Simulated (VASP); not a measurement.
# Hg (Im-3m) in VASP: a series of runs

Runs on Hg. Level: PBE. Tasks: single point, relaxation of cell and atoms.

Everything below comes from runs of VASP 6.6.1. Logs are shortened: lines on timing, memory, paths and dates and some standing lists are left out, and cuts for length are marked.

**1. The cell of the first run**

Symmetry: Im-3m, No. 229, cubic system. The conventional cell has a = 3.895 Å, b = 3.895 Å, c = 3.895 Å, α = 90.00°, β = 90.00°, γ = 90.00°. Within 4.4 Å of Hg (site symmetry m-3m) lie 14 Hg at 3.37 to 3.90 Å.

**2. Single point, PBE**

File INCAR:

```
SYSTEM = Hg
ALGO     = Normal         ! electronic algorithm
EDIFF    = 1E-7           ! SCF threshold, eV
ENCUT    = 520            ! plane-wave cutoff, eV
GGA      = PE             ! functional
ISIF     = 2              ! what is computed and relaxed
ISMEAR   = -1             ! smearing method
LASPH    = .TRUE.         ! aspherical terms in the spheres
LCHARG   = .FALSE.        ! write CHGCAR
LREAL    = .FALSE.        ! projectors in reciprocal space
LWAVE    = .FALSE.        ! write WAVECAR
NBANDS   = 12             ! bands
NELM     = 100            ! most SCF steps
PREC     = Accurate       ! precision mode
SIGMA    = 0.05           ! smearing width, eV
```

File KPOINTS:

```
k-points
0
G
  16 16 16
  0 0 0
```

File POSCAR:

```
Hg
1.0
   -1.9475973037      1.9475973037      1.9475973037
    1.9475973037     -1.9475973037      1.9475973037
    1.9475973037      1.9475973037     -1.9475973037
Hg
1
Direct
    0.0000000000      0.0000000000      0.0000000000
```

Potentials or basis: VASP PAW PBE potentials, release 64 (Hg).

Started as:

```
> cat potpaw_PBE.64/Hg/POTCAR > POTCAR
> mpirun -np 1 vasp_std > vasp.out
```

OUTCAR:

```text
SYSTEM = Hg
   EDIFF = 1E-7
   ENCUT = 520
   GGA = PE
   ISIF = 2
   ISMEAR = -1
   LASPH = .TRUE.
   LREAL = .FALSE.
   NELM = 100
   PREC = Accurate

 ion  position               nearest neighbor table
   1  0.000  0.000  0.000-

  LATTYP: Found a body centered cubic cell.
 ALAT       =     3.8951946074

  Lattice vectors:

 A1 = (  -1.9475973037,   1.9475973037,   1.9475973037)
 A2 = (   1.9475973037,  -1.9475973037,   1.9475973037)
 A3 = (   1.9475973037,   1.9475973037,  -1.9475973037)

Analysis of symmetry for initial positions (statically):
=====================================================================
 Subroutine PRICEL returns:
 Original cell was already a primitive cell.

 Routine SETGRP: Setting up the symmetry group for a
 body centered cubic supercell.

 Subroutine GETGRP returns: Found 48 space group operations
 (whereof 48 operations were pure point group operations)
 out of a pool of 48 trial point group operations.

The static configuration has the point symmetry O_h .

Analysis of symmetry for dynamics (positions and initial velocities):
=====================================================================
 Subroutine PRICEL returns:
 Original cell was already a primitive cell.

 Routine SETGRP: Setting up the symmetry group for a
 body centered cubic supercell.

 Subroutine GETGRP returns: Found 48 space group operations
 (whereof 48 operations were pure point group operations)
 out of a pool of 48 trial point group operations.

The dynamic configuration has the point symmetry O_h .

 Subroutine INISYM returns: Found 48 space group operations
 (whereof 48 operations are pure point group operations),
 and found     1 'primitive' translations

----------------------------------------------------------------------------------------

                                     Primitive cell

  volume of cell :      29.5500

  direct lattice vectors                    reciprocal lattice vectors
    -1.947597304  1.947597304  1.947597304     0.000000000  0.256726583  0.256726583
     1.947597304 -1.947597304  1.947597304     0.256726583  0.000000000  0.256726583
     1.947597304  1.947597304 -1.947597304     0.256726583  0.256726583  0.000000000

  length of vectors
     3.373337483  3.373337483  3.373337483     0.363066215  0.363066215  0.363066215

  position of ions in fractional coordinates (direct lattice)
     0.000000000  0.000000000  0.000000000

  ion indices of the primitive-cell ions
   primitive index   ion index
                 1           1

----------------------------------------------------------------------------------------

 KPOINTS: k-points

Automatic generation of k-mesh.
 Grid dimensions read from file:
 generate k-points for:   16   16   16

 Generating k-lattice:

  Cartesian coordinates                     Fractional coordinates (reciprocal lattice)
     0.000000000  0.016045411  0.016045411     0.062500000  0.000000000  0.000000000
     0.016045411  0.000000000  0.016045411     0.000000000  0.062500000  0.000000000
     0.016045411  0.016045411  0.000000000     0.000000000  0.000000000  0.062500000

  Length of vectors
     0.022691638  0.022691638  0.022691638

  Shift w.r.t. Gamma in fractional coordinates (k-lattice)
     0.000000000  0.000000000  0.000000000

 Subroutine IBZKPT returns following result:
 ===========================================

 Found    145 irreducible k-points:

 Following reciprocal coordinates:
            Coordinates               Weight
  0.000000  0.000000  0.000000      1.000000
  0.062500  0.000000  0.000000     12.000000
  0.125000  0.000000  0.000000     12.000000
  0.187500  0.000000  0.000000     12.000000
  0.250000  0.000000  0.000000     12.000000
  0.312500  0.000000  0.000000     12.000000
[... 16 lines left out ...]
  0.187500  0.187500  0.000000     24.000000
  0.250000  0.187500  0.000000     48.000000
 [... further k-points ...]
   k-points           NKPTS =    145   k-points in BZ     NKDIM =    145   number of bands    NBANDS=     12
   number of dos      NEDOS =    301   number of ions     NIONS =      1
   total plane-waves  NPLWV =  21952
   dimension x,y,z NGX =    28 NGY =   28 NGZ =   28
   dimension x,y,z NGXF=    56 NGYF=   56 NGZF=   56
   ions per type =               1
   NGX,Y,Z   is equivalent  to a cutoff of  13.80, 13.80, 13.80 a.u.
   NGXF,Y,Z  is equivalent  to a cutoff of  27.60, 27.60, 27.60 a.u.
 SYSTEM =  Hg
   PREC   = accura    normal or accurate (medium, high low for compatibility)
   ISTART =      0    job   : 0-new  1-cont  2-samecut
   ICHARG =      2    charge: 1-file 2-atom 10-const
   ISPIN  =      1    spin polarized calculation?
   LNONCOLLINEAR =      F non collinear calculations
   LSORBIT =      F    spin-orbit coupling
   LASPH  =      T    aspherical Exc in radial PAW
   ENCUT  =  520.0 eV  38.22 Ry    6.18 a.u.   6.27  6.27  6.27*2*pi/ulx,y,z
   NELM   =    100;   NELMIN=  2; NELMDL= -5     # of ELM steps
   EDIFF  = 0.1E-06   stopping-criterion for ELM
   LREAL  =      F    real-space projection
   EDIFFG = 0.1E-05   stopping-criterion for IOM
   NSW    =      0    number of steps for IOM
   IBRION =     -1    ionic relax: 0-MD 1-quasi-New 2-CG
   NFREE  =      0    steps in history (QN), initial steepest desc. (CG)
   ISIF   =      2    stress and relaxation
   ISYM   =      2    0-nonsym 1-usesym 2-fastsym
   POTIM  = 0.5000    time-step for ionic-motion
   TEBEG  =    0.0;   TEEND  =   0.0 temperature during run
   PSTRESS=    0.0 pullay stress
   NELECT =      12.0000    total number of electrons
   NUPDOWN=      -1.0000    fix difference up-down
   EMIN   =  10.00;   EMAX   =-10.00  energy-range for DOS
   EFERMI =   0.00;   METHOD = LEGACY
   ISMEAR =    -1;   SIGMA  =   0.05  broadening in eV -4-tet -1-fermi 0-gaus
   EFERMI_NEDOS =   21; number of points for ismear=-14 and -15
   IALGO  =     38    algorithm
   IMIX   =      4    mixing-type and parameters
     AMIX     =   0.40;   BMIX     =  1.00
     AMIX_MAG =   1.60;   BMIX_MAG =  1.00
  volume/ion in A,a.u.               =      29.55       199.41
  Fermi-wavevector in a.u.,A,eV,Ry     =   1.212317  2.290946 19.996642  1.469712
  Thomas-Fermi vector in A             =   2.347805
   LORBIT       =      0    0 simple, 1 ext, 2 COOP (PROOUT), +10 PAW based schemes
   GGA     = PE    functional components
[... 5 lines left out ...]
 non-spin polarized calculation
  energy-cutoff  :      520.00
  volume of cell :       29.55
 maximum number of plane-waves:       811
 NGX is ok and might be reduce to    28

 number of electron      11.9999998 magnetization

 Free energy of the ion-electron system (eV)
  ---------------------------------------------------
  ext. energy  EPLUGINS =         0.00000000
  ---------------------------------------------------
  free energy    TOTEN  =        -0.18084938 eV

  energy without entropy =       -0.17870966  energy(sigma->0) =       -0.17977952

 E-fermi :   1.1215     XC(G=0):  -9.6472

 val. band max:        1.0849152887   @ k =   0.4375   0.1250   0.0000
 cond. band min:       1.1301516352   @ k =   0.4375   0.0625   0.0000
 fundamental gap:      0.0452363465
 Fermi energy:         1.1215368787

 k-point     1 :       0.0000    0.0000    0.0000
  band No.  band energies     occupation
      1      -6.2124      2.00000
      2      -5.2993      2.00000
      3      -5.2993      2.00000
      4      -5.2993      2.00000
      5      -4.7265      2.00000
      6      -4.7265      2.00000
      7      14.6346      0.00000
      8      14.6346      0.00000
      9      14.6346      0.00000
     10      15.5994      0.00000
     11      15.5994      0.00000
     12      15.5994      0.00000

 k-point     2 :       0.0625    0.0000    0.0000
  band No.  band energies     occupation
      1      -6.1255      2.00000
      2      -5.3103      2.00000
      3      -5.2927      2.00000
      4      -5.2662      2.00000
      5      -4.7381      2.00000
      6      -4.7261      2.00000
      7      13.6252      0.00000
      8      14.2845      0.00000
      9      14.3693      0.00000
     10      15.2961      0.00000
     11      15.5509      0.00000
     12      15.5844      0.00000

 k-point     3 :       0.1250    0.0000    0.0000
  band No.  band energies     occupation
      1      -5.8868      2.00000
      2      -5.3415      2.00000
      3      -5.2557      2.00000
      4      -5.1702      2.00000
      5      -4.7660      2.00000
      6      -4.7250      2.00000
      7      11.5928      0.00000
      8      13.4593      0.00000
      9      13.6567      0.00000
     10      14.8896      0.00000
     11      15.4289      0.00000
     12      15.8066      0.00000
[... 286 lines left out ...]
 k-point    23 :       0.1875    0.1875    0.0000
  band No.  band energies     occupation
      1      -5.5358      2.00000
      2      -5.3267      2.00000
      3      -5.0049      2.00000
      4      -4.8378      2.00000
      5      -4.6867      2.00000
      6      -3.3739      2.00000
      7       5.9449      0.00000
      8       8.1275      0.00000
      9      11.0165      0.00000
     10      15.5961      0.00000
     11      16.0143      0.00000
     12      18.3847      0.00000

 k-point    24 :       0.2500    0.1875    0.0000
  band No.  band energies     occupation
      1      -5.5683      2.00000
      2      -5.3544      2.00000
      3      -4.9108      2.00000
      4      -4.8160      2.00000
      5      -4.6454      2.00000
      6      -2.4929      2.00000
      7       4.5066      0.00000
      8       7.1411      0.00000
      9      10.5550      0.00000
     10      15.5191      0.00000
     11      16.5195      0.00000
     12      18.8102      0.00000

 [... further k-points ...]

------------------------ aborting loop because EDIFF is reached ----------------------------------------

  FORCE on cell =-STRESS in cart. coord.  units (eV):
  Direction    XX          YY          ZZ          XY          YZ          ZX
  --------------------------------------------------------------------------------------
  -------------------------------------------------------------------------------------
  Total        0.0157017      0.0157017      0.0157017     -0.0000000      0.0000000     -0.0000000
  in kB        0.8513332      0.8513332      0.8513332     -0.0000000      0.0000000     -0.0000000
  external PRESSURE =       0.8513332 kB  Pullay stress =       0.0000000 kB

 VOLUME and BASIS-vectors are now :
 -----------------------------------------------------------------------------
  energy-cutoff  :      520.00
  volume of cell :       29.55
      direct lattice vectors                 reciprocal lattice vectors
    -1.947597304  1.947597304  1.947597304     0.000000000  0.256726583  0.256726583
     1.947597304 -1.947597304  1.947597304     0.256726583  0.000000000  0.256726583
     1.947597304  1.947597304 -1.947597304     0.256726583  0.256726583  0.000000000

 POSITION                                       TOTAL-FORCE (eV/Angst)
 -----------------------------------------------------------------------------------
      0.00000      0.00000      0.00000        -0.000000      0.000000      0.000000
 -----------------------------------------------------------------------------------
    total drift:                               -0.000000     -0.000000     -0.000000

  FREE ENERGIE OF THE ION-ELECTRON SYSTEM (eV)
  ---------------------------------------------------
  free  energy   TOTEN  =        -0.1808493754 eV

  energy  without entropy=       -0.1787096574  energy(sigma->0) =       -0.17977952
```

It took 35 s on 1 thread of Intel Xeon Platinum 8275CL at 3.00GHz (Skylake/Cascade Lake), shared host; peak memory 0.19 GiB.

Results:

| Item | Value |
| --- | --- |
| Free energy | -0.1808 eV |
| Pressure | 0.1 GPa |
| Band gap on the k mesh | zero (bands 6 and 7 overlap by 2.21 eV) |

Levels at points of the mesh, in eV from the Fermi level:
```csv
k point,band 3,band 4,band 5,band 6,band 7,band 8,band 9,band 10
"(0.00, 0.00, 0.00)",-6.42,-6.42,-5.85,-5.85,13.51,13.51,13.51,14.48
"(0.50, 0.00, 0.00)",-5.89,-5.83,-5.44,-1.65,-0.46,8.33,9.44,12.68
"(0.50, 0.50, 0.50)",-5.54,-5.54,-5.54,1.75,3.81,3.81,3.81,9.07
```

Caveat: spin-orbit coupling is left out, which moves the levels of the heavy elements.

(Continued in part 2 of 2.)

The gap in the log of VASP goes by the Fermi energy; the results here count the filled bands.